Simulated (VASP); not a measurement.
# AlRu (Pm-3m) in VASP: notebook, part 2 of 2

VASP 6.6.1.

## (4) Vibrations by perturbation theory, PBE

This run uses another cell than the first one, of 13.52 Å³/atom.

The input, INCAR:

```
SYSTEM = AlRu
PREC     = Accurate       ! precision mode
ENCUT    = 500            ! plane-wave cutoff, eV
EDIFF    = 1E-8           ! SCF threshold, eV
ISMEAR   = 1              ! smearing method
SIGMA    = 0.1            ! smearing width, eV
LREAL    = .False.        ! projectors in reciprocal space
LASPH    = .True.         ! aspherical terms in the spheres
NELM     = 120            ! most SCF steps
ALGO     = Normal         ! electronic algorithm
ISIF     = 2              ! what is computed and relaxed
LWAVE    = .False.        ! write WAVECAR
LCHARG   = .True.         ! write CHGCAR
GGA      = PE             ! functional
IBRION   = 8              ! ionic algorithm
NSW      = 1              ! ionic steps
GGA_COMPAT= .False.
```

The input, KPOINTS:

```
regular mesh
0
Gamma
  8 8 8
  0 0 0
```

The input, POSCAR:

```
AlRu
1.0
    3.0015389434      0.0000000000      0.0000000000
    0.0000000000      3.0015389434      0.0000000000
    0.0000000000      0.0000000000      3.0015389434
Al Ru
1 1
Direct
    0.0000000000      0.0000000000      0.0000000000
    0.5000000000      0.5000000000      0.5000000000
```

Potentials or basis: VASP PAW PBE potentials, release 64 (Al, Ru_pv).

Run with:

```sh
> cat potpaw_PBE.64/Al/POTCAR potpaw_PBE.64/Ru_pv/POTCAR > POTCAR
> mpirun -np 1 vasp_std > vasp.out
```

OUTCAR:

```text
SYSTEM = AlRu
   PREC = Accurate
   ENCUT = 500
   EDIFF = 1E-8
   ISMEAR = 1
   LREAL = .False.
   LASPH = .True.
   NELM = 120
   ISIF = 2
   GGA = PE
   IBRION = 8
   NSW = 1

 ion  position               nearest neighbor table
   1  0.000  0.000  0.000-   2 2.60   2 2.60   2 2.60   2 2.60   2 2.60   2 2.60   2 2.60   2 2.60

   2  0.500  0.500  0.500-   1 2.60   1 2.60   1 2.60   1 2.60   1 2.60   1 2.60   1 2.60   1 2.60

  LATTYP: Found a simple cubic cell.
 ALAT       =     3.0015389434

  Lattice vectors:

 A1 = (   3.0015389434,   0.0000000000,   0.0000000000)
 A2 = (   0.0000000000,   3.0015389434,   0.0000000000)
 A3 = (   0.0000000000,   0.0000000000,   3.0015389434)

Analysis of symmetry for initial positions (statically):
=====================================================================
 Subroutine PRICEL returns:
 Original cell was already a primitive cell.

 Routine SETGRP: Setting up the symmetry group for a
 simple cubic supercell.

 Subroutine GETGRP returns: Found 48 space group operations
 (whereof 48 operations were pure point group operations)
 out of a pool of 48 trial point group operations.

The static configuration has the point symmetry O_h .

Analysis of symmetry for dynamics (positions and initial velocities):
=====================================================================
 Subroutine PRICEL returns:
 Original cell was already a primitive cell.

 Routine SETGRP: Setting up the symmetry group for a
 simple cubic supercell.

 Subroutine GETGRP returns: Found 48 space group operations
 (whereof 48 operations were pure point group operations)
 out of a pool of 48 trial point group operations.

The dynamic configuration has the point symmetry O_h .

 Subroutine INISYM returns: Found 48 space group operations
 (whereof 48 operations are pure point group operations),
 and found     1 'primitive' translations

----------------------------------------------------------------------------------------

                                     Primitive cell

  volume of cell :      27.0416

  direct lattice vectors                    reciprocal lattice vectors
     3.001538943  0.000000000  0.000000000     0.333162427  0.000000000  0.000000000
     0.000000000  3.001538943  0.000000000     0.000000000  0.333162427  0.000000000
     0.000000000  0.000000000  3.001538943     0.000000000  0.000000000  0.333162427

  length of vectors
     3.001538943  3.001538943  3.001538943     0.333162427  0.333162427  0.333162427

  position of ions in fractional coordinates (direct lattice)
[... 143 lines left out ...]
      5       7.0790      2.00000
      6       7.0790      2.00000
      7      10.7790     -0.07069
      8      10.7790     -0.07069
      9      10.7790     -0.07069
     10      16.6072      0.00000
     11      16.6072      0.00000
     12      16.6072      0.00000
[... 331 lines left out ...]
 k-point    24 :       0.5000    0.3750    0.1250
  band No.  band energies     occupation
      1     -31.3278      2.00000
      2     -31.2962      2.00000
      3     -31.1471      2.00000
      4       4.8368      2.00000
      5       7.1973      2.00000
      6       7.9558      2.00000
      7       8.5802      2.00000
      8      10.1698      2.00000
      9      10.6932      0.45903
     10      12.5592     -0.00000
     11      16.5570      0.00000
     12      16.7795      0.00000

 [... further k-points ...]

------------------------ aborting loop because EDIFF is reached ----------------------------------------

  FORCE on cell =-STRESS in cart. coord.  units (eV):
  Direction    XX          YY          ZZ          XY          YZ          ZX
  --------------------------------------------------------------------------------------
  -------------------------------------------------------------------------------------
  Total        0.1295343      0.1295343      0.1295343      0.0000000     -0.0000000     -0.0000000
  in kB        7.6747340      7.6747340      7.6747340      0.0000000     -0.0000000     -0.0000000
  external PRESSURE =       7.6747340 kB  Pullay stress =       0.0000000 kB

 VOLUME and BASIS-vectors are now :
 -----------------------------------------------------------------------------
  energy-cutoff  :      500.00
  volume of cell :       27.04
      direct lattice vectors                 reciprocal lattice vectors
     3.001538943  0.000000000  0.000000000     0.333162427  0.000000000  0.000000000
     0.000000000  3.001538943  0.000000000     0.000000000  0.333162427  0.000000000
     0.000000000  0.000000000  3.001538943     0.000000000  0.000000000  0.333162427

 POSITION                                       TOTAL-FORCE (eV/Angst)
 -----------------------------------------------------------------------------------
      0.00000      0.00000      0.00000         0.000000      0.000000      0.000000
      1.50077      1.50077      1.50077         0.000000      0.000000      0.000000
 -----------------------------------------------------------------------------------
    total drift:                                0.000000     -0.000000     -0.000000

  FREE ENERGIE OF THE ION-ELECTRON SYSTEM (eV)
  ---------------------------------------------------
  free  energy   TOTEN  =       -14.2205630328 eV

  energy  without entropy=      -14.2186337965  energy(sigma->0) =      -14.21991995

[... ionic steps 2 to 3 ...]

--------------------------------------- Ionic step        4  -------------------------------------------

------------------------ aborting loop because EDIFF is reached ----------------------------------------

[... ionic steps 5 to 6 ...]

--------------------------------------- Ionic step        7  -------------------------------------------

 Free energy of the ion-electron system (eV)
  ---------------------------------------------------
  ---------------------------------------------------
  free energy    TOTEN  =        -0.65059162 eV

  energy without entropy =       -0.65059162

------------------------ aborting loop because EDIFF is reached ----------------------------------------

 INTERNAL STRAIN TENSOR  FOR ION    2  DIRECTION 1   (eV/Angst):
 -----------------------------------------------------------------------------
     0.04618  0.00000 -0.00000
     0.00000 -0.00259  0.00000
     0.00000  0.00000 -0.00259

 INTERNAL STRAIN TENSOR FOR ION    2 for displacements in x,y,z  (eV/Angst):
          X           Y           Z          XY          YZ          ZX
  --------------------------------------------------------------------------------
  x     0.00000     0.00000     0.00000     0.00000     0.00000     0.00000
  y     0.00000     0.00000     0.00000     0.00000     0.00000     0.00000
  z     0.00000     0.00000     0.00000     0.00000     0.00000     0.00000

 SECOND DERIVATIVES (NOT SYMMETRIZED)
 ------------------------------------
               1X          1Y          1Z          2X          2Y          2Z
  1X    -7.466278   -0.000000    0.000000    7.466278    0.000000   -0.000000
  1Y    -0.000000   -7.466278    0.000000    0.000000    7.466278    0.000000
  1Z     0.000000    0.000000   -7.466278    0.000000   -0.000000    7.466278
  2X     7.459148   -0.000000    0.000000   -7.459148    0.000000   -0.000000
  2Y    -0.000000    7.459148   -0.000000    0.000000   -7.459148    0.000000
  2Z    -0.000000   -0.000000    7.459148    0.000000    0.000000   -7.459148

 Eigenvectors and eigenvalues of the dynamical matrix
 ----------------------------------------------------

   1 f  =    9.255725 THz    58.155435 2PiTHz  308.737752 cm-1    38.278585 meV
             X         Y         Z           dx          dy          dz
      0.000000  0.000000  0.000000     0.000000   -0.000000   -0.888512
      1.500769  1.500769  1.500769    -0.000000   -0.000000    0.458853
[... 21 lines left out ...]
   6 f/i=    0.001803 THz     0.011326 2PiTHz    0.060126 cm-1     0.007455 meV
             X         Y         Z           dx          dy          dz
      0.000000  0.000000  0.000000    -0.032120    0.024786   -0.457056
      1.500769  1.500769  1.500769    -0.062196    0.047995   -0.885032

--------------------------------------------------------------------------------------------------------

 ELASTIC MODULI CONTR FROM IONIC RELAXATION (kBar)
 Direction    XX          YY          ZZ          XY          YZ          ZX
 --------------------------------------------------------------------------------
 XX           0.0000      0.0000      0.0000      0.0000      0.0000      0.0000
 YY           0.0000      0.0000      0.0000      0.0000      0.0000      0.0000
 ZZ           0.0000      0.0000      0.0000      0.0000      0.0000      0.0000
 XY           0.0000      0.0000      0.0000      0.0000      0.0000      0.0000
 YZ           0.0000      0.0000      0.0000      0.0000      0.0000      0.0000
 ZX           0.0000      0.0000      0.0000      0.0000      0.0000      0.0000
 --------------------------------------------------------------------------------
```

Run time: 1.7 min. Hardware: 1 thread of Intel Xeon 8259CL, shared host; peak memory 0.2 GiB.

What came out:

```yaml
Highest_phonon_frequency_at_Γ: 309 cm⁻¹
```

Phonon frequencies in cm⁻¹ (negative: imaginary):
```tsv
q point	frequencies
(0.000, 0.000, 0.000)	0 0 0 309 309 309
```
